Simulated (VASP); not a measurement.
Crystal: Ba4Sb2N.

```xyz
7
Lattice="0.0000 5.1531 0.0000 5.1531 0.0000 0.0000 2.5766 2.5766 -9.0381" Properties=species:S:1:pos:R:3 pbc="T T T"
Ba    2.5766    2.5766   -3.1180
Ba    5.1531    5.1531   -5.9201
Ba    0.0000    2.5766    0.0000
Ba    2.5766    0.0000    0.0000
N     2.5766    2.5766    0.0000
Sb    2.5766    2.5766   -6.5653
Sb    5.1531    5.1531   -2.4728
```

| Property | Result |
| --- | --- |
| Program | VASP 6.6.1 |
| Task | relaxation of cell and atoms |
| Functional | PBE |
| Potentials or basis | VASP PAW PBE potentials, release 64 (Ba_sv, N, Sb) |
| Cutoff | 600 eV |
| k mesh | 4 × 4 × 4 |
| Occupations | gaussian, width 0.1184 eV |
| Spin | no spin polarisation |

At the start: pressure 3.8 GPa; volume 34.29 Å³/atom.

**Question.** How do energy, volume and symmetry change on relaxing?

**Answer.** Over 12 steps the energy falls by 38.8 meV/atom and the volume is 37.65 Å³/atom (+9.8 %); space group I4/mmm (No. 139, to 0.1 Å) before and after.

The path:
```
step  energy change (eV)  largest force (eV/Å)  pressure (GPa)  volume (Å³)
   1              0.0000                0.2041            3.80       240.00
   2             -0.2464                0.1800           -0.71       269.35
   3             -0.2593                0.1721           -0.01       263.40
   4             -0.2593                0.1728           -0.07       263.89
   5             -0.2626                0.1526           -0.07       263.85
   6             -0.2692                0.0911           -0.04       263.74
   7             -0.2672                0.0783            0.02       263.50
   8             -0.2708                0.0404           -0.02       263.65
   9             -0.2718                0.0115            0.04       263.24
  10             -0.2718                0.0095            0.05       263.18
  11             -0.2718                0.0057           -0.05       263.97
  12             -0.2718                0.0075            0.00       263.58
```

Final structure:
```
Ba N Sb
1.0
     0.00000    5.33906    0.00000
     5.33906    0.00000    0.00000
     2.66953    2.66953   -9.24671
Ba N Sb
4 1 2
Direct
  0.33107 0.33107 0.33786
  0.66893 0.66893 0.66214
  0.50000 0.00000 0.00000
  0.00000 0.50000 0.00000
  0.50000 0.50000 0.00000
  0.13816 0.13816 0.72367
  0.86184 0.86184 0.27633
```

Caveat: an odd number of electrons without spin polarisation forces a metal; a magnetic or distorted state may lie lower.

The PBE cell relaxation behind this (7 atoms in its input) needed 12 min (wall time) on one MPI rank of Intel Xeon 6975P-C (Granite Rapids). Command: `mpirun -np 1 vasp_std > vasp.out`. The host was shared with other jobs.
